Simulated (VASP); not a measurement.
# AlP (R3m) in VASP: further runs, part 2 of 2

VASP 6.6.1. Earlier steps stand in the parts before.

### Step 3. Single point, LDA (atom 1 moved by [-0.01, -0.01, -0.01] A)

INCAR reads:

```
ALGO     = Normal         # electronic algorithm
EDIFF    = 1E-6           # SCF threshold, eV
ENCUT    = 500            # plane-wave cutoff, eV
GGA_COMPAT= False        
ISIF     = 2              # what is computed and relaxed
ISMEAR   = 0              # smearing method
LASPH    = True           # aspherical terms in the spheres
LCHARG   = True           # write CHGCAR
LELF     = True           # ELF
LREAL    = False          # projectors in reciprocal space
LVHAR    = True         
LWAVE    = False          # write WAVECAR
NBANDS   = 11             # bands
NELM     = 120            # most SCF steps
PREC     = Accurate       # precision mode
SIGMA    = 0.01           # smearing width, eV
```

KPOINTS reads:

```
k-points
0
Gamma
  8 8 8
```

POSCAR reads:

```
AlP
1.0
    0.0000000000      2.7169259382      2.7169259382
    2.7169259382      0.0000000000      2.7169259382
    2.7169259382      2.7169259382      0.0000000000
Al P
1 1
Direct
   -0.0018403152     -0.0018403152     -0.0018403152
    0.7500000000      0.7500000000      0.7500000000
```

Potentials or basis: VASP PAW LDA potentials, release 64 (Al, P).

The run is started by

```console
$ cat potpaw_LDA.64/Al/POTCAR potpaw_LDA.64/P/POTCAR > POTCAR
$ mpirun -np 1 vasp_std > vasp.out
```

OUTCAR:

```text
EDIFF = 1E-6
   ENCUT = 500
   ISIF = 2
   ISMEAR = 0
   LASPH = True
   LREAL = False
   NELM = 120
   PREC = Accurate

 ion  position               nearest neighbor table
   1  0.998  0.998  0.998-   2 2.34   2 2.36   2 2.36   2 2.36
   2  0.750  0.750  0.750-   1 2.34   1 2.36   1 2.36   1 2.36

  LATTYP: Found a face centered cubic cell.
 ALAT       =     5.4338518764

  Lattice vectors:

 A1 = (   0.0000000000,   2.7169259382,   2.7169259382)
 A2 = (   2.7169259382,   0.0000000000,   2.7169259382)
 A3 = (   2.7169259382,   2.7169259382,   0.0000000000)

Analysis of symmetry for initial positions (statically):
=====================================================================
 Subroutine PRICEL returns:
 Original cell was already a primitive cell.

 Routine SETGRP: Setting up the symmetry group for a
 face centered cubic supercell.

 Subroutine GETGRP returns: Found  6 space group operations
 (whereof  6 operations were pure point group operations)
 out of a pool of 48 trial point group operations.

The static configuration has the point symmetry C_3v.

Analysis of symmetry for dynamics (positions and initial velocities):
=====================================================================
 Subroutine PRICEL returns:
 Original cell was already a primitive cell.

 Routine SETGRP: Setting up the symmetry group for a
 face centered cubic supercell.

 Subroutine GETGRP returns: Found  6 space group operations
 (whereof  6 operations were pure point group operations)
 out of a pool of 48 trial point group operations.

The dynamic configuration has the point symmetry C_3v.

 Subroutine INISYM returns: Found  6 space group operations
 (whereof  6 operations are pure point group operations),
 and found     1 'primitive' translations

----------------------------------------------------------------------------------------

                                     Primitive cell

  volume of cell :      40.1110
[... 111 lines left out ...]
  Fermi-wavevector in a.u.,A,eV,Ry     =   0.956497  1.807518 12.447791  0.914887
  Thomas-Fermi vector in A             =   2.085431
   LORBIT       =      0    0 simple, 1 ext, 2 COOP (PROOUT), +10 PAW based schemes
   GGA     = CA    functional components
   LHFCALC =     F    Hartree Fock is set to
   AEXX    =    0.0000 exact exchange contribution
   IVDW    =     0    specifies the selected vdW correction
   LEPSILON=     F    determine dielectric tensor
   LRPA    =     F    only Hartree local field effects (RPA)
 non-spin polarized calculation
 Gauss-broadening in eV      SIGMA  =   0.01
  energy-cutoff  :      500.00
  volume of cell :       40.11
 maximum number of plane-waves:      1036
   NGX = 13   NGY = 13   NGZ = 13

 number of electron       8.0000000 magnetization

 Free energy of the ion-electron system (eV)
  ---------------------------------------------------
  ext. energy  EPLUGINS =         0.00000000
  ---------------------------------------------------
  free energy    TOTEN  =       -11.41067041 eV

  energy without entropy =      -11.41067041  energy(sigma->0) =      -11.41067041

 E-fermi :   4.6806     XC(G=0):  -9.5037

 val. band max:        4.6113674750   @ k =   0.0000   0.0000   0.0000
 cond. band min:       5.9968374800   @ k =   0.5000   0.5000   0.0000
 fundamental gap:      1.3854700050
 Fermi energy:         4.6806101709

 k-point     1 :       0.0000    0.0000    0.0000
  band No.  band energies     occupation
      1      -7.0050      2.00000
      2       4.5278      2.00000
      3       4.6114      2.00000
      4       4.6114      2.00000
      5       7.8250      0.00000
      6       9.0654      0.00000
      7       9.0654      0.00000
      8       9.0977      0.00000
      9      13.4131      0.00000
     10      13.4131      0.00000
     11      14.6680      0.00000
[... 309 lines left out ...]
 k-point    24 :       0.1250    0.1250    0.3750
  band No.  band energies     occupation
      1      -5.9739      2.00000
      2       0.7576      2.00000
      3       2.9295      2.00000
      4       4.1579      2.00000
      5       8.4576      0.00000
      6       9.6360      0.00000
      7       9.7813      0.00000
      8      11.3155      0.00000
      9      12.1643      0.00000
     10      14.9432      0.00000
     11      15.9363      0.00000

 [... further k-points ...]
[... 5 lines left out ...]
  --------------------------------------------------------------------------------------
  -------------------------------------------------------------------------------------
  Total        0.0167738      0.0167738      0.0167738      0.0890071      0.0890071      0.0890071
  in kB        0.6700060      0.6700060      0.6700060      3.5552635      3.5552635      3.5552635
  external PRESSURE =       0.6700060 kB  Pullay stress =       0.0000000 kB

 VOLUME and BASIS-vectors are now :
 -----------------------------------------------------------------------------
  energy-cutoff  :      500.00
  volume of cell :       40.11
      direct lattice vectors                 reciprocal lattice vectors
     0.000000000  2.716925938  2.716925938    -0.184031516  0.184031516  0.184031516
     2.716925938  0.000000000  2.716925938     0.184031516 -0.184031516  0.184031516
     2.716925938  2.716925938  0.000000000     0.184031516  0.184031516 -0.184031516

 POSITION                                       TOTAL-FORCE (eV/Angst)
 -----------------------------------------------------------------------------------
      5.42385      5.42385      5.42385         0.106212      0.106212      0.106212
      4.07539      4.07539      4.07539        -0.106212     -0.106212     -0.106212
 -----------------------------------------------------------------------------------
    total drift:                                0.000007      0.000007      0.000007

  FREE ENERGIE OF THE ION-ELECTRON SYSTEM (eV)
  ---------------------------------------------------
  free  energy   TOTEN  =       -11.4106704082 eV

  energy  without entropy=      -11.4106704082  energy(sigma->0) =      -11.41067041
```

OSZICAR:

```text
N       E                     dE             d eps       ncg     rms          rms(c)
DAV:   1     0.881331668152E+01    0.88133E+01   -0.30286E+03  1478   0.531E+02
DAV:   2    -0.110290300001E+02   -0.19842E+02   -0.18975E+02  1851   0.881E+01
DAV:   3    -0.118424167485E+02   -0.81339E+00   -0.81180E+00  1810   0.166E+01
DAV:   4    -0.118484856441E+02   -0.60689E-02   -0.60681E-02  1706   0.174E+00
DAV:   5    -0.118485647320E+02   -0.79088E-04   -0.79087E-04  1813   0.191E-01    0.470E+00
DAV:   6    -0.114816850872E+02    0.36688E+00   -0.69358E-01  1642   0.306E+00    0.293E+00
DAV:   7    -0.114158595799E+02    0.65826E-01   -0.22717E-01  1749   0.188E+00    0.145E+00
DAV:   8    -0.114108215601E+02    0.50380E-02   -0.17396E-02  1640   0.611E-01    0.182E-01
DAV:   9    -0.114106559637E+02    0.16560E-03   -0.12013E-03  1657   0.175E-01    0.564E-02
DAV:  10    -0.114106676432E+02   -0.11679E-04   -0.40965E-05  1731   0.335E-02    0.206E-02
DAV:  11    -0.114106707153E+02   -0.30721E-05   -0.67930E-06  1686   0.140E-02    0.149E-02
DAV:  12    -0.114106704082E+02    0.30715E-06   -0.12494E-06   982   0.476E-03
   1 F= -.11410670E+02 E0= -.11410670E+02  d E =-.331677E-25
```

Wall time 20 s (1 thread of Intel Xeon 8259CL, shared host); peak memory 0.15 GiB.

What came out:

| Quantity | Value |
| --- | --- |
| Free energy | -11.4107 eV |
| Pressure | 0.1 GPa |
| Largest force | 0.184 eV/Å |
| Band gap on the k mesh | 1.39 eV (least direct gap 3.21 eV) |

Forces on the atoms (eV/Å):
```
Al   0.106  0.106  0.106
P   -0.106 -0.106 -0.106
```

Stress tensor (GPa, compression positive):
```
0.07 0.36 0.36
0.36 0.07 0.36
0.36 0.36 0.07
```

Caveat: the cell differs from its parent crystal (atom 1 moved by [-0.01, -0.01, -0.01] A). A k mesh can miss the band edges.
